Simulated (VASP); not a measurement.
Wanted: the native input for a VASP 6.6.1 run.

```yaml
Task: single point
Functional: r2SCAN
Potentials_or_basis: VASP PAW PBE potentials, release 64 (Nb_sv)
Cutoff: 520 eV
k_mesh: 22 × 22 × 22
Occupations: gaussian, width 0.15 eV
Spin: no spin polarisation
Dipole_correction: no
Further_INCAR_settings: ALGO = Normal; EDIFF = 1e-06; NBANDS = 12
```

Crystal: Nb.

```xyz
1
Lattice="0.0000 2.3741 1.6785 2.3741 0.0000 1.6785 2.3741 2.3741 0.0000" Properties=species:S:1:pos:R:3 pbc="T T T"
Nb    0.0000    0.0000    0.0000
```

This cell differs from its parent crystal: ratio of the length along z to the lengths across it x 0.707, volume and fractional coordinates fixed.

One way to write it, as run:

POSCAR

```
Nb
1.0
    0.0000000000      2.3741267449      1.6785076087
    2.3741267449      0.0000000000      1.6785076087
    2.3741267449      2.3741267449      0.0000000000
Nb
1
Direct
    0.0000000000      0.0000000000      0.0000000000
```

INCAR.step1

```
ALGO = Normal ; EDIFF = 1E-4
ENCUT = 520 ; GGA = PE
ISMEAR = 0 ; LASPH = T
LCHARG = F ; LREAL = F
LWAVE = T ; NBANDS = 12
NELM = 100 ; PREC = Accurate
SIGMA = 0.15
```

INCAR.step2

```
ALGO = Normal ; EDIFF = 1E-6
ENCUT = 520 ; ISIF = 2
ISMEAR = 0 ; ISTART = 1
LASPH = T ; LCHARG = T
LELF = T ; LMIXTAU = T
LREAL = F ; LVHAR = T
LWAVE = F ; METAGGA = R2SCAN
NBANDS = 12 ; NELM = 100
PREC = Accurate ; SIGMA = 0.15
```

KPOINTS

```
k-points
0
Gamma
  22 22 22
```

Potentials or basis: VASP PAW PBE potentials, release 64 (Nb_sv).

Run with:

```console
$ cat potpaw_PBE.64/Nb_sv/POTCAR > POTCAR
$ cp INCAR.step1 INCAR
$ mpirun -np 1 vasp_std > vasp.out
$ cp INCAR.step2 INCAR
$ mpirun -np 1 vasp_std > vasp.out
```

It gave:

```json
{
  "Pressure": "-8.0 GPa",
  "Band gap on the k mesh": "zero (an odd number of electrons rules out a gap without spin polarisation)"
}
```

Caveat: the cell stands under tension; the PAW data sets were made with another functional, which shifts forces and pressure a little.

It took 10 min on 1 thread of Intel(R) Xeon(R) 6975P-C (Granite Rapids), with other jobs on the host, peak memory 0.3 GiB.
